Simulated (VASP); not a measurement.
# BN (P6_3mc) in VASP: further runs, part 3 of 3

VASP 6.6.1.

## 5. Single point, r2SCAN (strain +0.000 along x and y, +0.030 along z)

Input file POSCAR:

```
BN
1.0
    2.5439665234      0.0000000000      0.0000000000
   -1.2719832617      2.2031396356      0.0000000000
    0.0000000000      0.0000000000      4.3339772826
B N
2 2
Direct
    0.6666666667      0.3333333333      0.9997995909
    0.3333333333      0.6666666667      0.4997995909
    0.6666666667      0.3333333333      0.6252004091
    0.3333333333      0.6666666667      0.1252004091
```

Input file INCAR.step1:

```
PREC     = Accurate       # precision mode
ENCUT    = 1460           # plane-wave cutoff, eV
ISMEAR   = 0              # smearing method
SIGMA    = 0.05           # smearing width, eV
LREAL    = F              # projectors in reciprocal space
LASPH    = T              # aspherical terms in the spheres
NELM     = 120            # most SCF steps
NBANDS   = 16             # bands
GGA      = PE             # functional
ALGO     = Normal         # electronic algorithm
EDIFF    = 1E-5           # SCF threshold, eV
LWAVE    = T              # write WAVECAR
LCHARG   = F              # write CHGCAR
GGA_COMPAT= F
```

Input file INCAR.step2:

```
PREC     = Accurate       # precision mode
ENCUT    = 1460           # plane-wave cutoff, eV
EDIFF    = 1E-6           # SCF threshold, eV
ISMEAR   = 0              # smearing method
SIGMA    = 0.05           # smearing width, eV
LREAL    = F              # projectors in reciprocal space
LASPH    = T              # aspherical terms in the spheres
NELM     = 120            # most SCF steps
ALGO     = Normal         # electronic algorithm
ISIF     = 2              # what is computed and relaxed
LWAVE    = F              # write WAVECAR
LCHARG   = T              # write CHGCAR
METAGGA  = R2SCAN         # meta-GGA
LMIXTAU  = T            
LELF     = T              # ELF
LVHAR    = T            
NBANDS   = 16             # bands
ISTART   = 1            
GGA_COMPAT= F
```

Input file KPOINTS:

```
regular mesh
0
Gamma
  12 12 6
```

Potentials or basis: VASP PAW PBE potentials, release 64 (B_h, N_h).

Run with:

```console
$ cat potpaw_PBE.64/B_h/POTCAR potpaw_PBE.64/N_h/POTCAR > POTCAR
$ cp INCAR.step1 INCAR
$ mpirun -np 1 vasp_std > vasp.out
$ cp INCAR.step2 INCAR
$ mpirun -np 1 vasp_std > vasp.out
```

OUTCAR:

```text
PREC = Accurate
   ENCUT = 1460
   EDIFF = 1E-6
   ISMEAR = 0
   LREAL = F
   LASPH = T
   NELM = 120
   ISIF = 2
   METAGGA = R2SCAN
   ISTART = 1

 ion  position               nearest neighbor table
   1  0.667  0.333  1.000-
   2  0.333  0.667  0.500-
   3  0.667  0.333  0.625-
   4  0.333  0.667  0.125-

  LATTYP: Found a hexagonal cell.
 ALAT       =     2.5439665234
 C/A-ratio  =     1.7036298405

  Lattice vectors:

 A1 = (   2.5439665234,   0.0000000000,   0.0000000000)
 A2 = (  -1.2719832617,   2.2031396356,   0.0000000000)
 A3 = (   0.0000000000,   0.0000000000,   4.3339772826)

Analysis of symmetry for initial positions (statically):
=====================================================================
 Subroutine PRICEL returns:
 Original cell was already a primitive cell.

 Routine SETGRP: Setting up the symmetry group for a
 hexagonal supercell.

 Subroutine GETGRP returns: Found 12 space group operations
 (whereof  6 operations were pure point group operations)
 out of a pool of 24 trial point group operations.

The static configuration has the point symmetry C_3v.
 The point group associated with its full space group is C_6v.

Analysis of symmetry for dynamics (positions and initial velocities):
=====================================================================
 Subroutine PRICEL returns:
 Original cell was already a primitive cell.

 Routine SETGRP: Setting up the symmetry group for a
 hexagonal supercell.

 Subroutine GETGRP returns: Found 12 space group operations
 (whereof  6 operations were pure point group operations)
 out of a pool of 24 trial point group operations.

The dynamic configuration has the point symmetry C_3v.
 The point group associated with its full space group is C_6v.

 Subroutine INISYM returns: Found 12 space group operations
 (whereof  6 operations are pure point group operations),
 and found     1 'primitive' translations

----------------------------------------------------------------------------------------

                                     Primitive cell

  volume of cell :      24.2907

  direct lattice vectors                    reciprocal lattice vectors
     2.543966523  0.000000000  0.000000000     0.393086934  0.226948847  0.000000000
    -1.271983262  2.203139636  0.000000000     0.000000000  0.453897694  0.000000000
     0.000000000  0.000000000  4.333977283     0.000000000  0.000000000  0.230734943

  length of vectors
     2.543966523  2.543966523  4.333977283     0.453897694  0.453897694  0.230734943

  position of ions in fractional coordinates (direct lattice)
     0.666666667  0.333333333  0.999799591
     0.333333333  0.666666667  0.499799591
     0.666666667  0.333333333  0.625200409
     0.333333333  0.666666667  0.125200409

  ion indices of the primitive-cell ions
   primitive index   ion index
                 1           1
                 2           2
                 3           3
                 4           4

----------------------------------------------------------------------------------------

 KPOINTS: regular mesh

Automatic generation of k-mesh.
 Grid dimensions read from file:
 generate k-points for:   12   12    6

 Generating k-lattice:

  Cartesian coordinates                     Fractional coordinates (reciprocal lattice)
     0.032757244  0.018912404  0.000000000     0.083333333  0.000000000  0.000000000
     0.000000000  0.037824808  0.000000000     0.000000000  0.083333333  0.000000000
     0.000000000  0.000000000  0.038455824     0.000000000  0.000000000  0.166666667

  Length of vectors
     0.037824808  0.037824808  0.038455824

  Shift w.r.t. Gamma in fractional coordinates (k-lattice)
     0.000000000  0.000000000  0.000000000

 Subroutine IBZKPT returns following result:
 ===========================================

 Found     76 irreducible k-points:

 Following reciprocal coordinates:
            Coordinates               Weight
  0.000000  0.000000  0.000000      1.000000
  0.083333  0.000000  0.000000      6.000000
  0.166667  0.000000  0.000000      6.000000
  0.250000 -0.000000  0.000000      6.000000
  0.333333 -0.000000  0.000000      6.000000
  0.416667  0.000000  0.000000      6.000000
[... 16 lines left out ...]
  0.250000 -0.000000  0.166667     12.000000
  0.333333 -0.000000  0.166667     12.000000
 [... further k-points ...]
   k-points           NKPTS =     76   k-points in BZ     NKDIM =     76   number of bands    NBANDS=     16
   number of dos      NEDOS =    301   number of ions     NIONS =      4
   total plane-waves  NPLWV =  55296
   dimension x,y,z NGX =    32 NGY =   32 NGZ =   54
   dimension x,y,z NGXF=    64 NGYF=   64 NGZF=  108
   ions per type =               2   2
   NGX,Y,Z   is equivalent  to a cutoff of  20.91, 20.91, 20.71 a.u.
   NGXF,Y,Z  is equivalent  to a cutoff of  41.82, 41.82, 41.43 a.u.
 SYSTEM =  unknown system
   PREC   = accura    normal or accurate (medium, high low for compatibility)
   ISTART =      1    job   : 0-new  1-cont  2-samecut
   ICHARG =      0    charge: 1-file 2-atom 10-const
   ISPIN  =      1    spin polarized calculation?
   LNONCOLLINEAR =      F non collinear calculations
   LSORBIT =      F    spin-orbit coupling
   LASPH  =      T    aspherical Exc in radial PAW
   ENCUT  = 1460.0 eV 107.31 Ry   10.36 a.u.   7.93  7.93 13.50*2*pi/ulx,y,z
   NELM   =    120;   NELMIN=  2; NELMDL=  0     # of ELM steps
   EDIFF  = 0.1E-05   stopping-criterion for ELM
   LREAL  =      F    real-space projection
   EDIFFG = 0.1E-04   stopping-criterion for IOM
   NSW    =      0    number of steps for IOM
   IBRION =     -1    ionic relax: 0-MD 1-quasi-New 2-CG
   NFREE  =      0    steps in history (QN), initial steepest desc. (CG)
   ISIF   =      2    stress and relaxation
   ISYM   =      2    0-nonsym 1-usesym 2-fastsym
   POTIM  = 0.5000    time-step for ionic-motion
   TEBEG  =    0.0;   TEEND  =   0.0 temperature during run
   PSTRESS=    0.0 pullay stress
   NELECT =      16.0000    total number of electrons
   NUPDOWN=      -1.0000    fix difference up-down
   EMIN   =  10.00;   EMAX   =-10.00  energy-range for DOS
   EFERMI =   0.00;   METHOD = LEGACY
   ISMEAR =     0;   SIGMA  =   0.05  broadening in eV -4-tet -1-fermi 0-gaus
   EFERMI_NEDOS =   21; number of points for ismear=-14 and -15
   IALGO  =     38    algorithm
   IMIX   =      4    mixing-type and parameters
     AMIX     =   0.40;   BMIX     =  1.00
     AMIX_MAG =   1.60;   BMIX_MAG =  1.00
  volume/ion in A,a.u.               =       6.07        40.98
  Fermi-wavevector in a.u.,A,eV,Ry     =   1.424409  2.691743 27.605431  2.028942
  Thomas-Fermi vector in A             =   2.544903
   LORBIT       =      0    0 simple, 1 ext, 2 COOP (PROOUT), +10 PAW based schemes
   METAGGA = R2SCAN    functional components
   LHFCALC =     F    Hartree Fock is set to
   AEXX    =    0.0000 exact exchange contribution
   IVDW    =     0    specifies the selected vdW correction
   LEPSILON=     F    determine dielectric tensor
   LRPA    =     F    only Hartree local field effects (RPA)
 non-spin polarized calculation
 Gauss-broadening in eV      SIGMA  =   0.05
  energy-cutoff  :     1460.00
  volume of cell :       24.29
 maximum number of plane-waves:      3108
 NGX is ok and might be reduce to    32

 number of electron      16.0000000 magnetization

 Free energy of the ion-electron system (eV)
  ---------------------------------------------------
  ext. energy  EPLUGINS =         0.00000000
  ---------------------------------------------------
  free energy    TOTEN  =       -38.26373098 eV

  energy without entropy =      -38.26373098  energy(sigma->0) =      -38.26373098

 E-fermi :   8.9556     XC(G=0): -13.5995

 val. band max:        8.7257285948   @ k =   0.0000   0.0000   0.0000
 cond. band min:      14.3892937144   @ k =   0.3333   0.3333   0.0000
 fundamental gap:      5.6635651196
 Fermi energy:         8.9556374735

 k-point     1 :       0.0000    0.0000    0.0000
  band No.  band energies     occupation
      1     -12.4476      2.00000
      2      -8.6104      2.00000
      3      -2.3918      2.00000
      4       6.7972      2.00000
      5       6.7972      2.00000
      6       8.3417      2.00000
[... 433 lines left out ...]
      3      -0.1811      2.00000
      4       1.1727      2.00000
      5       2.4735      2.00000
      6       4.5446      2.00000
[... 8 lines left out ...]
     15      25.5976      0.00000
     16      25.7074      0.00000

 [... further k-points ...]

------------------------ aborting loop because EDIFF is reached ----------------------------------------

  FORCE on cell =-STRESS in cart. coord.  units (eV):
  Direction    XX          YY          ZZ          XY          YZ          ZX
  --------------------------------------------------------------------------------------
  -------------------------------------------------------------------------------------
  Total       -0.3134063     -0.3134063     -4.4194105      0.0000000      0.0000000      0.0000000
  in kB      -20.6717965    -20.6717965   -291.4975333      0.0000000      0.0000000      0.0000000
  external PRESSURE =    -110.9470421 kB  Pullay stress =       0.0000000 kB

 VOLUME and BASIS-vectors are now :
 -----------------------------------------------------------------------------
  energy-cutoff  :     1460.00
  volume of cell :       24.29
      direct lattice vectors                 reciprocal lattice vectors
     2.543966523  0.000000000  0.000000000     0.393086934  0.226948847  0.000000000
    -1.271983262  2.203139636  0.000000000     0.000000000  0.453897694  0.000000000
     0.000000000  0.000000000  4.333977283     0.000000000  0.000000000  0.230734943

 POSITION                                       TOTAL-FORCE (eV/Angst)
 -----------------------------------------------------------------------------------
      1.27198      0.73438      4.33311         0.000000     -0.000000      0.114326
     -0.00000      1.46876      2.16612        -0.000000      0.000000      0.114326
      1.27198      0.73438      2.70960        -0.000000      0.000000     -0.114326
     -0.00000      1.46876      0.54262         0.000000     -0.000000     -0.114326
 -----------------------------------------------------------------------------------
    total drift:                                0.000000      0.000000     -0.005534

  FREE ENERGIE OF THE ION-ELECTRON SYSTEM (eV)
  ---------------------------------------------------
  free  energy   TOTEN  =       -38.2637309804 eV

  energy  without entropy=      -38.2637309804  energy(sigma->0) =      -38.26373098
```

It took 3.2 min on 1 thread of Intel Xeon Platinum 8375C at 2.90GHz (Ice Lake), shared host; peak memory 0.3 GiB.

What came out:

```
Free energy            : -38.2637 eV
Pressure               : -11.1 GPa
Largest force          : 0.114 eV/Å
Band gap on the k mesh : 5.66 eV (least direct gap 8.13 eV)
```

Forces on the atoms (eV/Å):
```
B    0.000  0.000  0.114
B    0.000  0.000  0.114
N    0.000  0.000 -0.114
N    0.000  0.000 -0.114
```

Levels at points of the mesh, in eV from the valence-band top:
| k point | band 5 | band 6 | band 7 | band 8 | band 9 | band 10 | band 11 | band 12 |
| --- | --- | --- | --- | --- | --- | --- | --- | --- |
| (0.00, 0.00, 0.00) | -1.93 | -0.38 | 0.00 | 0.00 | 8.13 | 9.24 | 9.24 | 10.43 |
| (0.50, 0.00, 0.00) | -6.97 | -4.88 | -4.33 | -2.25 | 7.47 | 8.29 | 11.42 | 11.89 |
| (0.00, 0.00, 0.50) | -1.06 | -1.06 | -1.06 | -1.06 | 10.36 | 10.36 | 10.72 | 10.72 |
| (0.50, 0.00, 0.50) | -3.77 | -3.77 | -3.75 | -3.75 | 6.95 | 6.95 | 10.38 | 10.38 |

Caveat: the cell differs from its parent crystal (strain +0.000 along x and y, +0.030 along z); the stress differs along the axes, from -29 to -2 GPa; the PAW data sets were made with another functional, which shifts forces and pressure a little. A k mesh can miss the band edges.

## 6. Single point, r2SCAN (strain -0.015 along x and y, +0.000 along z)

Input file POSCAR:

```
BN
1.0
    2.5058070255      0.0000000000      0.0000000000
   -1.2529035128      2.1700925411      0.0000000000
    0.0000000000      0.0000000000      4.2077449346
B N
2 2
Direct
    0.6666666667      0.3333333333      0.9997995909
    0.3333333333      0.6666666667      0.4997995909
    0.6666666667      0.3333333333      0.6252004091
    0.3333333333      0.6666666667      0.1252004091
```

Input file INCAR.step1:

```
SYSTEM = BN
ALGO = Normal
EDIFF = 1E-5
ENCUT = 1460
GGA = PE
GGA_COMPAT = .FALSE.
ISMEAR = 0
LASPH = .TRUE.
LCHARG = .FALSE.
LREAL = .FALSE.
LWAVE = .TRUE.
NBANDS = 16
NELM = 120
PREC = Accurate
SIGMA = 0.05
```

Input file INCAR.step2:

```
SYSTEM = BN
ALGO = Normal
EDIFF = 1E-6
ENCUT = 1460
GGA_COMPAT = .FALSE.
ISIF = 2
ISMEAR = 0
ISTART = 1
LASPH = .TRUE.
LCHARG = .FALSE.
LMIXTAU = .TRUE.
LREAL = .FALSE.
LWAVE = .FALSE.
METAGGA = R2SCAN
NBANDS = 16
NELM = 120
PREC = Accurate
SIGMA = 0.05
```

Input file KPOINTS:

```
k-points
0
G
  12 12 6
  0 0 0
```

Potentials or basis: VASP PAW PBE potentials, release 64 (B_h, N_h).

Run with:

```console
$ cat potpaw_PBE.64/B_h/POTCAR potpaw_PBE.64/N_h/POTCAR > POTCAR
$ cp INCAR.step1 INCAR
$ mpirun -np 1 vasp_std > vasp.out
$ cp INCAR.step2 INCAR
$ mpirun -np 1 vasp_std > vasp.out
```

OUTCAR:

```text
SYSTEM = BN
   EDIFF = 1E-6
   ENCUT = 1460
   ISIF = 2
   ISMEAR = 0
   ISTART = 1
   LASPH = .TRUE.
   LREAL = .FALSE.
   METAGGA = R2SCAN
   NELM = 120
   PREC = Accurate

 ion  position               nearest neighbor table
   1  0.667  0.333  1.000-
   2  0.333  0.667  0.500-
   3  0.667  0.333  0.625-
   4  0.333  0.667  0.125-

  LATTYP: Found a hexagonal cell.
 ALAT       =     2.5058070255
[... 655 lines left out ...]

  FORCE on cell =-STRESS in cart. coord.  units (eV):
  Direction    XX          YY          ZZ          XY          YZ          ZX
  --------------------------------------------------------------------------------------
  -------------------------------------------------------------------------------------
  Total        2.4889263      2.4889263      0.1958844     -0.0000000      0.0000000      0.0000000
  in kB      174.2799167    174.2799167     13.7162424     -0.0000000      0.0000000      0.0000000
  external PRESSURE =     120.7586919 kB  Pullay stress =       0.0000000 kB

 VOLUME and BASIS-vectors are now :
 -----------------------------------------------------------------------------
  energy-cutoff  :     1460.00
  volume of cell :       22.88
      direct lattice vectors                 reciprocal lattice vectors
     2.505807025  0.000000000  0.000000000     0.399073029  0.230404921  0.000000000
    -1.252903513  2.170092541  0.000000000     0.000000000  0.460809842  0.000000000
     0.000000000  0.000000000  4.207744935     0.000000000  0.000000000  0.237656991

 POSITION                                       TOTAL-FORCE (eV/Angst)
 -----------------------------------------------------------------------------------
      1.25290      0.72336      4.20690        -0.000000      0.000000     -0.035061
     -0.00000      1.44673      2.10303         0.000000     -0.000000     -0.035061
      1.25290      0.72336      2.63068         0.000000     -0.000000      0.035061
     -0.00000      1.44673      0.52681        -0.000000      0.000000      0.035061
 -----------------------------------------------------------------------------------
    total drift:                                0.000000      0.000000     -0.006763

  FREE ENERGIE OF THE ION-ELECTRON SYSTEM (eV)
  ---------------------------------------------------
  free  energy   TOTEN  =       -38.2926464525 eV

  energy  without entropy=      -38.2926464525  energy(sigma->0) =      -38.29264645
```

OSZICAR.step1:

```text
N       E                     dE             d eps       ncg     rms          rms(c)
DAV:   1     0.878697785170E+02    0.87870E+02   -0.15588E+04  2432   0.220E+03
DAV:   2    -0.298663864653E+02   -0.11774E+03   -0.10424E+03  3536   0.308E+02
DAV:   3    -0.367512939733E+02   -0.68849E+01   -0.68285E+01  3328   0.664E+01
DAV:   4    -0.367997244042E+02   -0.48430E-01   -0.48422E-01  2712   0.659E+00
DAV:   5    -0.368000699988E+02   -0.34559E-03   -0.34559E-03  3152   0.562E-01    0.870E+00
DAV:   6    -0.349745712955E+02    0.18255E+01   -0.22198E+00  2960   0.133E+01    0.333E+00
DAV:   7    -0.348393695231E+02    0.13520E+00   -0.43397E-01  3224   0.518E+00    0.178E+00
DAV:   8    -0.348123407280E+02    0.27029E-01   -0.55289E-02  2904   0.210E+00    0.282E-01
DAV:   9    -0.348110966973E+02    0.12440E-02   -0.45552E-03  2944   0.733E-01    0.137E-01
DAV:  10    -0.348112471422E+02   -0.15044E-03   -0.80966E-04  2848   0.291E-01    0.343E-02
DAV:  11    -0.348112546902E+02   -0.75480E-05   -0.11544E-04  3128   0.104E-01    0.137E-02
DAV:  12    -0.348112540983E+02    0.59185E-06   -0.10598E-05  1432   0.343E-02
   1 F= -.34811254E+02 E0= -.34811254E+02  d E =-.990357E-11
```

Wall time 5 min (1 thread of Intel Xeon Platinum 8259CL at 2.50GHz (Skylake/Cascade Lake), shared host); peak memory 0.3 GiB.

What came out:

```yaml
Free_energy: -38.2926 eV
Pressure: 12.1 GPa
Largest_force: 0.035 eV/Å
Band_gap_on_the_k_mesh: 5.64 eV (least direct gap 8.99 eV)
```

Forces on the atoms (eV/Å):
```
B    0.000  0.000 -0.035
B    0.000  0.000 -0.035
N    0.000  0.000  0.035
N    0.000  0.000  0.035
```

Levels at points of the mesh, in eV from the valence-band top:
| k point | band 4 | band 5 | band 6 | band 7 | band 8 | band 9 | band 10 | band 11 | band 12 | band 13 |
| --- | --- | --- | --- | --- | --- | --- | --- | --- | --- | --- |
| (0.00, 0.00, 0.00) | -2.16 | -2.16 | -0.35 | 0.00 | 0.00 | 8.99 | 9.37 | 9.37 | 10.93 | 12.23 |
| (0.50, 0.00, 0.00) | -8.48 | -7.36 | -5.26 | -4.65 | -2.33 | 7.58 | 8.60 | 11.67 | 12.60 | 13.79 |
| (0.00, 0.00, 0.50) | -6.24 | -1.19 | -1.19 | -1.19 | -1.19 | 10.75 | 10.75 | 10.98 | 10.98 | 10.98 |
| (0.50, 0.00, 0.50) | -10.69 | -4.01 | -4.01 | -3.91 | -3.91 | 7.27 | 7.27 | 10.86 | 10.86 | 15.65 |

Caveat: the cell differs from its parent crystal (strain -0.015 along x and y, +0.000 along z); the stress differs along the axes, from 1 to 17 GPa; the PAW data sets were made with another functional, which shifts forces and pressure a little.

## 7. The runs side by side

| cell | gap on the mesh (eV) | pressure (GPa) | largest force (eV/Å) |
| --- | --- | --- | --- |
| a = 2.620, b = 2.620, c = 4.145 Å, angles 90.0, 90.0, 120.0°, 4 atoms | 5.93 | -15.2 | 0.01 |
| a = 2.544, b = 2.544, c = 4.145 Å, angles 90.0, 90.0, 120.0°, 4 atoms | 5.77 | 5.7 | 0.01 |
| a = 2.544, b = 2.544, c = 4.271 Å, angles 90.0, 90.0, 120.0°, 4 atoms | 5.70 | -6.1 | 0.04 |
| a = 2.544, b = 2.544, c = 4.334 Å, angles 90.0, 90.0, 120.0°, 4 atoms | 5.66 | -11.1 | 0.11 |
| a = 2.506, b = 2.506, c = 4.208 Å, angles 90.0, 90.0, 120.0°, 4 atoms | 5.64 | 12.1 | 0.04 |

Alike in all rows: task single point; level r2SCAN; potentials or basis VASP PAW PBE potentials, release 64 (B_h, N_h); no spin polarisation; k mesh 12 × 12 × 6; cutoff (eV) 1460; smearing gaussian 0.05 eV.

Caveats: the PAW data sets were made with another functional, which shifts forces and pressure a little; the stress differs along the axes, from -29 to 12 GPa (at least some runs); the stress differs along the axes, from 0 to 16 GPa (at least some runs); the stress differs along the axes, from -16 to -1 GPa (at least some runs); the stress differs along the axes, from -29 to -2 GPa (at least some runs); the stress differs along the axes, from 1 to 17 GPa (at least some runs).

Absolute energies hang on the potentials; compare differences alone.
